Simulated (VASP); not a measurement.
Write the native input for VASP 6.6.1 that does the following.

* Task: single point
* Functional: PBE
* Potentials or basis: VASP PAW PBE potentials, release 64 (Ge_d)
* Cutoff: 520 eV
* k mesh: 8 × 5 × 1
* Occupations: fermi-dirac, width 0.02 eV
* Spin: no spin polarisation
* Dipole correction: no
* Further INCAR settings: ALGO = Normal; EDIFF = 1e-07; NBANDS = 51

The structure of Ge lies in POSCAR:

```
Ge
1.0
    4.0736070244      0.0000000000      0.0000000000
    0.0000000000      5.7609503017      0.0000000000
    0.0000000000      0.0000000000     20.0736000000
Ge
6
Direct
    0.7500000000      0.1190999919      0.4011007003
    0.2500000000      0.8809000081      0.4011007003
    0.2500000000      0.6227909738      0.5000000004
    0.7500000000      0.3772090262      0.5000000004
    0.7500000000      0.1190999904      0.5988992993
    0.2500000000      0.8809000096      0.5988992993
```

These files were run (other wordings do the same):

INCAR

```
PREC = Accurate ; ENCUT = 520
EDIFF = 1E-7 ; ISMEAR = -1
SIGMA = 0.02 ; LREAL = F
LASPH = T ; NELM = 60
ALGO = Normal ; ISIF = 2
LWAVE = F ; LCHARG = F
GGA = PE ; NBANDS = 51
```

KPOINTS

```
Automatic mesh
0
Gamma
  8 5 1
```

Potentials or basis: VASP PAW PBE potentials, release 64 (Ge_d).

Run with:

```sh
$ cat potpaw_PBE.64/Ge_d/POTCAR > POTCAR
$ mpirun -np 1 vasp_std > vasp.out
```

Results of the run:

| Quantity | Value |
| --- | --- |
| Largest force | 0.004 eV/Å |
| Band gap on the k mesh | zero (bands 42 and 43 overlap by 0.36 eV) |

Caveat: there is no dipole correction, which matters where the two faces differ.

It took 12 min on 1 thread of Intel(R) Xeon(R) Platinum 8259CL CPU @ 2.50GHz (Skylake/Cascade Lake), with other jobs on the host, peak memory 0.63 GiB.
